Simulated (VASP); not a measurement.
Runs of VASP 6.6.1 on Mn. The structure is that of space group P6_3/mmc (No. 194), or close to it. The cells are those of the table. 

| cell | k mesh | gap on the mesh (eV) | pressure (GPa) |
| --- | --- | --- | --- |
| a = 2.455, b = 2.455, c = 7.918 Å, angles 90.0, 90.0, 120.0°, 4 atoms | 14 × 14 × 4 | none | -0.1 |
| a = 2.353, b = 2.353, c = 7.587 Å, angles 90.0, 90.0, 120.0°, 4 atoms | 16 × 16 × 5 | none | 52.2 |
| a = 2.422, b = 2.422, c = 7.811 Å, angles 90.0, 90.0, 120.0°, 4 atoms | 16 × 16 × 5 | none | 13.7 |
| a = 2.455, b = 2.455, c = 7.918 Å, angles 90.0, 90.0, 120.0°, 4 atoms | 16 × 16 × 5 | none | -0.1 |
| a = 2.388, b = 2.388, c = 7.701 Å, angles 90.0, 90.0, 120.0°, 4 atoms | 16 × 16 × 5 | none | (a) |

Alike in all rows: task single point; level PBEsol; potentials or basis VASP PAW PBE potentials, release 64 (Mn_pv); no spin polarisation; cutoff (eV) 520; smearing fermi-dirac 0.1 eV.

Estimate the missing entries.

(a) 30.9.

Caveats: the PAW data sets were made with another functional, which shifts forces and pressure a little; the run has no spin polarisation.

A gap of «none» marks levels without a gap at the run's occupations.

Run times: 5 timed runs behind this (PBEsol single point; inputs of 4 atoms) took 57 to 89 s of wall time each (median 76 s), on one MPI rank of Intel Xeon Platinum 8488C (Sapphire Rapids). Launch command: `mpirun -np 1 vasp_std > vasp.out`. The hosts were shared with other jobs.
